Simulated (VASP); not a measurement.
# Ta (R-3m) in VASP: single point with r2SCAN

Aim: the single point of Ta with r2SCAN.

Program: VASP 6.6.1. These are calculated values, not measurements. Logs are shortened: lines on timing, memory, paths and dates and some standing lists are left out, and cuts for length are marked.

## Step 1: The cell of the first run

The structure is trigonal, space group R-3m (No. 166). The conventional cell has a = 2.902 Å, b = 2.902 Å, c = 7.510 Å, α = 90.00°, β = 90.00°, γ = 120.00°. Within 3.8 Å of Ta (site symmetry -3m) lie 12 Ta at 2.90 to 3.01 Å.

## Step 2: Single point, r2SCAN

Contents of POSCAR:

```
Ta
1.0
    2.9020758470      0.0000000000      0.0000000000
   -1.4510379235      2.5132714072      0.0000000000
    1.4510379235      0.8377571357      2.5032546345
Ta
1
Direct
    0.0000000000      0.0000000000      0.0000000000
```

Contents of INCAR.step1:

```
ALGO = Normal
EDIFF = 1E-5
ENCUT = 550
GGA = PE
GGA_COMPAT = F
ISMEAR = 0
ISYM = 0
LASPH = T
LCHARG = F
LREAL = F
LWAVE = T
NBANDS = 12
NELM = 120
PREC = Accurate
SIGMA = 0.1
```

Contents of INCAR.step2:

```
ALGO = Normal
EDIFF = 1E-6
ENCUT = 550
GGA_COMPAT = F
ISIF = 2
ISMEAR = 0
ISTART = 1
ISYM = 0
LASPH = T
LCHARG = F
LMIXTAU = T
LREAL = F
LWAVE = F
METAGGA = R2SCAN
NBANDS = 12
NELM = 120
PREC = Accurate
SIGMA = 0.1
```

Contents of KPOINTS:

```
k-points
0
Gamma
  12 12 14
```

Potentials or basis: VASP PAW PBE potentials, release 64 (Ta_pv).

Started as:

```bash
$ cat potpaw_PBE.64/Ta_pv/POTCAR > POTCAR
$ cp INCAR.step1 INCAR
$ mpirun -np 1 vasp_std > vasp.out
$ cp INCAR.step2 INCAR
$ mpirun -np 1 vasp_std > vasp.out
```

OUTCAR:

```text
EDIFF = 1E-6
   ENCUT = 550
   ISIF = 2
   ISMEAR = 0
   ISTART = 1
   ISYM = 0
   LASPH = T
   LREAL = F
   METAGGA = R2SCAN
   NELM = 120
   PREC = Accurate

 ion  position               nearest neighbor table
   1  0.000  0.000  0.000-

IMPORTANT INFORMATION: All symmetrisations will be switched off!
NOSYMM: (Re-)initialisation of all symmetry stuff for point group C_1.

----------------------------------------------------------------------------------------

                                     Primitive cell

  volume of cell :      18.2580

  direct lattice vectors                    reciprocal lattice vectors
     2.902075847  0.000000000  0.000000000     0.344580932  0.198943894 -0.266319957
    -1.451037923  2.513271407  0.000000000     0.000000000  0.397887788 -0.133159979
     1.451037923  0.837757136  2.503254635     0.000000000  0.000000000  0.399479936

  length of vectors
     2.902075847  2.902075847  3.012246975     0.478791198  0.419578683  0.399479936

  position of ions in fractional coordinates (direct lattice)
     0.000000000  0.000000000  0.000000000

  ion indices of the primitive-cell ions
   primitive index   ion index
                 1           1

----------------------------------------------------------------------------------------

 KPOINTS: k-points

Automatic generation of k-mesh.
 Grid dimensions read from file:
 generate k-points for:   12   12   14

 Generating k-lattice:

  Cartesian coordinates                     Fractional coordinates (reciprocal lattice)
     0.028715078  0.016578658 -0.022193330     0.083333333  0.000000000  0.000000000
     0.000000000  0.033157316 -0.011096665     0.000000000  0.083333333  0.000000000
     0.000000000  0.000000000  0.028534281     0.000000000  0.000000000  0.071428571

  Length of vectors
     0.039899266  0.034964890  0.028534281

  Shift w.r.t. Gamma in fractional coordinates (k-lattice)
     0.000000000  0.000000000  0.000000000

 -----------------------------------------------------------------------------
|                                                                             |
|           W    W    AA    RRRRR   N    N  II  N    N   GGGG   !!!           |
|           W    W   A  A   R    R  NN   N  II  NN   N  G    G  !!!           |
|           W    W  A    A  R    R  N N  N  II  N N  N  G       !!!           |
|           W WW W  AAAAAA  RRRRR   N  N N  II  N  N N  G  GGG   !            |
|           WW  WW  A    A  R   R   N   NN  II  N   NN  G    G                |
|           W    W  A    A  R    R  N    N  II  N    N   GGGG   !!!           |
|                                                                             |
|     Your reciprocal lattice and k-lattice belong to different lattice       |
|     classes:                                                                |
|                                                                             |
|        The reciprocal lattice is rhombohedral (trigonal),                   |
|        whereas your k-lattice is base-centered monoclinic.                  |
|                                                                             |
|     Results are often still useful ...                                      |
|                                                                             |
 -----------------------------------------------------------------------------

 WARNING: IBZKPT: internal override: KBLOWUP is changed to .FALSE.
      ... skipping the blow-up phase ...

 Subroutine IBZKPT returns following result:
 ===========================================

 Found   1012 irreducible k-points:

 Following reciprocal coordinates:
            Coordinates               Weight
  0.000000  0.000000  0.000000      1.000000
  0.083333  0.000000 -0.000000      2.000000
  0.166667  0.000000 -0.000000      2.000000
  0.250000  0.000000 -0.000000      2.000000
  0.333333  0.000000 -0.000000      2.000000
  0.416667  0.000000 -0.000000      2.000000
[... 16 lines left out ...]
  0.250000  0.166667 -0.000000      2.000000
  0.333333  0.166667 -0.000000      2.000000
 [... further k-points ...]
   k-points           NKPTS =   1012   k-points in BZ     NKDIM =   1012   number of bands    NBANDS=     12
   number of dos      NEDOS =    301   number of ions     NIONS =      1
   total plane-waves  NPLWV =  13824
   dimension x,y,z NGX =    24 NGY =   24 NGZ =   24
   dimension x,y,z NGXF=    48 NGYF=   48 NGZF=   48
   ions per type =               1
   NGX,Y,Z   is equivalent  to a cutoff of  13.75, 13.75, 13.25 a.u.
   NGXF,Y,Z  is equivalent  to a cutoff of  27.50, 27.50, 26.49 a.u.
 SYSTEM =  unknown system
   PREC   = accura    normal or accurate (medium, high low for compatibility)
   ISTART =      1    job   : 0-new  1-cont  2-samecut
   ICHARG =      0    charge: 1-file 2-atom 10-const
   ISPIN  =      1    spin polarized calculation?
   LNONCOLLINEAR =      F non collinear calculations
   LSORBIT =      F    spin-orbit coupling
   LASPH  =      T    aspherical Exc in radial PAW
   ENCUT  =  550.0 eV  40.42 Ry    6.36 a.u.   5.55  5.55  5.76*2*pi/ulx,y,z
   NELM   =    120;   NELMIN=  2; NELMDL=  0     # of ELM steps
   EDIFF  = 0.1E-05   stopping-criterion for ELM
   LREAL  =      F    real-space projection
   EDIFFG = 0.1E-04   stopping-criterion for IOM
   NSW    =      0    number of steps for IOM
   IBRION =     -1    ionic relax: 0-MD 1-quasi-New 2-CG
   NFREE  =      0    steps in history (QN), initial steepest desc. (CG)
   ISIF   =      2    stress and relaxation
   ISYM   =      0    0-nonsym 1-usesym 2-fastsym
   POTIM  = 0.5000    time-step for ionic-motion
   TEBEG  =    0.0;   TEEND  =   0.0 temperature during run
   PSTRESS=    0.0 pullay stress
   NELECT =      11.0000    total number of electrons
   NUPDOWN=      -1.0000    fix difference up-down
   EMIN   =  10.00;   EMAX   =-10.00  energy-range for DOS
   EFERMI =   0.00;   METHOD = LEGACY
   ISMEAR =     0;   SIGMA  =   0.10  broadening in eV -4-tet -1-fermi 0-gaus
   EFERMI_NEDOS =   21; number of points for ismear=-14 and -15
   IALGO  =     38    algorithm
   IMIX   =      4    mixing-type and parameters
     AMIX     =   0.40;   BMIX     =  1.00
     AMIX_MAG =   1.60;   BMIX_MAG =  1.00
  volume/ion in A,a.u.               =      18.26       123.21
  Fermi-wavevector in a.u.,A,eV,Ry     =   1.382679  2.612884 26.011631  1.911801
  Thomas-Fermi vector in A             =   2.507348
   LORBIT       =      0    0 simple, 1 ext, 2 COOP (PROOUT), +10 PAW based schemes
   METAGGA = R2SCAN    functional components
   LHFCALC =     F    Hartree Fock is set to
   AEXX    =    0.0000 exact exchange contribution
   IVDW    =     0    specifies the selected vdW correction
   LEPSILON=     F    determine dielectric tensor
   LRPA    =     F    only Hartree local field effects (RPA)
 non-spin polarized calculation
 Gauss-broadening in eV      SIGMA  =   0.10
  energy-cutoff  :      550.00
  volume of cell :       18.26
 maximum number of plane-waves:       553
 NGX is ok and might be reduce to    24

 number of electron      10.9999999 magnetization

 Free energy of the ion-electron system (eV)
  ---------------------------------------------------
  ext. energy  EPLUGINS =         0.00000000
  ---------------------------------------------------
  free energy    TOTEN  =       -48.32241382 eV

  energy without entropy =      -48.31698871  energy(sigma->0) =      -48.31970126

 E-fermi :   5.5923     XC(G=0): -13.6823

 val. band max:        5.5899995870   @ k =   0.0833   0.0000   0.0714
 cond. band min:       5.6058155204   @ k =   0.0000  -0.4167   0.2143
 fundamental gap:      0.0158159334
 Fermi energy:         5.5923048446

 k-point     1 :       0.0000    0.0000    0.0000
  band No.  band energies     occupation
      1     -29.1569      2.00000
      2     -29.0099      2.00000
      3     -29.0069      2.00000
      4      -3.0534      2.00000
      5       5.4497      1.95627
      6       6.4411      0.00000
      7       6.4434      0.00000
      8       9.5707      0.00000
      9       9.5727      0.00000
     10      17.2295      0.00000
     11      18.7018      0.00000
     12      23.2674      0.00000

 k-point     2 :       0.0833    0.0000   -0.0000
  band No.  band energies     occupation
      1     -29.1992      2.00000
      2     -29.0795      2.00000
      3     -29.0376      2.00000
      4      -2.6534      2.00000
      5       5.4084      1.99072
      6       6.2998      0.00000
      7       6.6774      0.00000
      8       9.0315      0.00000
      9       9.7009      0.00000
     10      17.2293      0.00000
     11      19.5483      0.00000
     12      23.0628      0.00000

 k-point     3 :       0.1667    0.0000   -0.0000
  band No.  band energies     occupation
      1     -29.3701      2.00000
      2     -29.2135      2.00000
      3     -29.1128      2.00000
      4      -1.5476      2.00000
      5       4.6649      2.00000
      6       6.7601      0.00000
      7       7.3778      0.00000
      8       7.7664      0.00000
      9      10.0736      0.00000
     10      17.2290      0.00000
     11      21.7231      0.00000
     12      22.7123      0.00000
[... 286 lines left out ...]
 k-point    23 :       0.2500    0.1667   -0.0000
  band No.  band energies     occupation
      1     -29.9557      2.00000
      2     -29.4079      2.00000
      3     -29.3934      2.00000
      4       1.4930      2.00000
      5       3.2486      2.00000
      6       5.5283      1.63438
      7       8.2764      0.00000
      8      11.1538      0.00000
      9      11.9229      0.00000
     10      17.2241      0.00000
     11      18.8881      0.00000
     12      21.9873      0.00000

 k-point    24 :       0.3333    0.1667   -0.0000
  band No.  band energies     occupation
      1     -30.0562      2.00000
      2     -29.5269      2.00000
      3     -29.4700      2.00000
      4       1.6417      2.00000
      5       2.7555      2.00000
      6       6.3656      0.00000
      7       9.4855      0.00000
      8      12.0987      0.00000
      9      13.4349      0.00000
     10      16.5187      0.00000
     11      17.2423      0.00000
     12      20.1181      0.00000

 [... further k-points ...]

------------------------ aborting loop because EDIFF is reached ----------------------------------------

  FORCE on cell =-STRESS in cart. coord.  units (eV):
  Direction    XX          YY          ZZ          XY          YZ          ZX
  --------------------------------------------------------------------------------------
  -------------------------------------------------------------------------------------
  Total        0.7023156      0.7079200      0.1177123     -0.0048522      0.0133943      0.0232042
  in kB       61.6296504     62.1214524     10.3294999     -0.4257933      1.1753750      2.0362203
  external PRESSURE =      44.6935343 kB  Pullay stress =       0.0000000 kB

 VOLUME and BASIS-vectors are now :
 -----------------------------------------------------------------------------
  energy-cutoff  :      550.00
  volume of cell :       18.26
      direct lattice vectors                 reciprocal lattice vectors
     2.902075847  0.000000000  0.000000000     0.344580932  0.198943894 -0.266319957
    -1.451037923  2.513271407  0.000000000     0.000000000  0.397887788 -0.133159979
     1.451037923  0.837757136  2.503254635     0.000000000  0.000000000  0.399479936

 POSITION                                       TOTAL-FORCE (eV/Angst)
 -----------------------------------------------------------------------------------
      0.00000      0.00000      0.00000         0.000000     -0.000000      0.000000
 -----------------------------------------------------------------------------------
    total drift:                                0.000000     -0.000000      0.000000

  FREE ENERGIE OF THE ION-ELECTRON SYSTEM (eV)
  ---------------------------------------------------
  free  energy   TOTEN  =       -48.3224138171 eV

  energy  without entropy=      -48.3169887088  energy(sigma->0) =      -48.31970126
```

Run time: 17 min. Hardware: 1 thread of Oxide Virtual Turin-like, shared host; peak memory 0.31 GiB.

Results:

| Quantity | Value |
| --- | --- |
| Free energy | -48.3224 eV |
| Pressure | 4.5 GPa |
| Band gap on the k mesh | zero (an odd number of electrons rules out a gap without spin polarisation) |

Stress tensor (GPa, compression positive):
```
 6.16 -0.04  0.20
-0.04  6.21  0.12
 0.20  0.12  1.03
```

Caveat: the stress differs along the axes, from 1 to 6 GPa; the PAW data sets were made with another functional, which shifts forces and pressure a little; spin-orbit coupling is left out, which moves the levels of the heavy elements.
